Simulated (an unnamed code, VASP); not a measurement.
# Two plane-wave programs on Cu

```
CELL_PARAMETERS angstrom
0.00000 2.25907 2.25907
2.25907 0.00000 2.25907
2.25907 2.25907 0.00000
ATOMIC_POSITIONS crystal
Cu 0.00000 0.00000 0.00000
```

Alike in both runs: task relaxation of cell and atoms; functional PBE; k mesh 8 × 8 × 8; occupations gaussian, width 0.1 eV; no spin polarisation.

|  | VASP | unnamed code |
| --- | --- | --- |
| version | VASP 6.6.1 | unnamed code |
| potentials or method | VASP PAW PBE potentials, release 64 (Cu), cutoff 600 eV | scalar-relativistic, plane waves, PAW |
| valence electrons in the cell | 11 | 19 |

The unnamed code gave:

```
gap on the k mesh at the Fermi level, each at its own relaxed structure (eV) : none
relaxed volume (Å³/atom)                                                     : 12.03
relaxed cell length with the largest relative difference (Å)                 : 2.572
```

Q: Which values does VASP return?

A: gap on the k mesh at the Fermi level, each at its own relaxed structure (eV): none; relaxed volume (Å³/atom): 12.07; relaxed cell length with the largest relative difference (Å): 2.575.

A gap of «none» marks a metal or a gap that the smearing closes. VASP's potentials hold 11 valence electrons a cell and the unnamed code's 19, so a difference there can come from the potentials and not from the codes.

Noted on VASP's run: the volume moved by over 15 %.

Time and hardware:

- unnamed code: 9.2 s of wall time on 1 thread (processor not recorded), started by `dft run input.yaml --threads 1 --pin off --max-ram 1331MiB --backend cpu --events-out ev --progress --plain --runs-dir out`.

Each run was timed once on a shared host, so it is rough. The unnamed code's time covers its whole relaxation, of 7 steps. The unnamed code was a development build.
